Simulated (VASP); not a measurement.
Set up this calculation in VASP 6.6.1, as the native input.

- Task: single point
- Functional: revPBE
- Dispersion: D3(BJ)
- Potentials or basis: VASP PAW PBE potentials, release 64 (Co, O)
- Cutoff: 520 eV
- k mesh: 10 × 10 × 10
- Occupations: gaussian, width 0.05 eV
- Spin: collinear spin, ferromagnetic start
- Starting moments: [2.86, 0.0] μB
- Hubbard terms: Co d U = 3.3 eV
- Dipole correction: no
- Further INCAR settings: ALGO = Normal; EDIFF = 1e-06; NBANDS = 18

The structure of CoO lies in POSCAR:

```
CoO
1.0
   -1.5061962399      1.5062457501      2.1287046890
    1.4907629316     -1.5062457501      2.1175717995
    1.5061962399      1.5062457501     -2.1287046890
Co O
1 1
Direct
    0.0000000000      0.0000000000      0.0000000000
    0.5000000000      0.5000000000      0.0000000000
```

The input as run:

INCAR

```
PREC = Accurate
ENCUT = 520
EDIFF = 1E-6
ISMEAR = 0
SIGMA = 0.05
LREAL = F
LASPH = T
NELM = 150
ALGO = Normal
ISIF = 2
LWAVE = F
LCHARG = F
ISPIN = 2
MAGMOM = 2.86 0
LORBIT = 11
LMAXMIX = 4
LDAU = T
LDAUTYPE = 2
LDAUL = 2 -1
LDAUU = 3.3 0
LDAUJ = 0 0
LDAUPRINT = 1
GGA = RE
IVDW = 12
NBANDS = 18
```

KPOINTS

```
Automatic mesh
0
Gamma
  10 10 10
```

Potentials or basis: VASP PAW PBE potentials, release 64 (Co, O).

Command:

```console
$ cat potpaw_PBE.64/Co/POTCAR potpaw_PBE.64/O/POTCAR > POTCAR
$ mpirun -np 1 vasp_std > vasp.out
```

Results of the run:

```json
{
 "Pressure": "97.7 GPa",
 "Band gap on the k mesh": "zero (filled and empty bands overlap)",
 "Net moment": "3.00 μB per cell",
 "Site moments": "Co +2.74; O +0.25 μB",
 "Valence electrons inside the program's atomic spheres": "Co 7.81; O 5.02",
 "Dispersion energy per atom": "-0.498 eV"
}
```

Caveat: the stress differs along the axes, from 93 to 100 GPa; the PAW data sets were made with another functional, which shifts forces and pressure a little; a cell with one magnetic atom can't hold antiferromagnetic order, which such compounds often take.

It took 6.6 min on 1 thread of Intel(R) Xeon(R) Platinum 8488C (Sapphire Rapids), with other jobs on the host, peak memory 0.28 GiB.
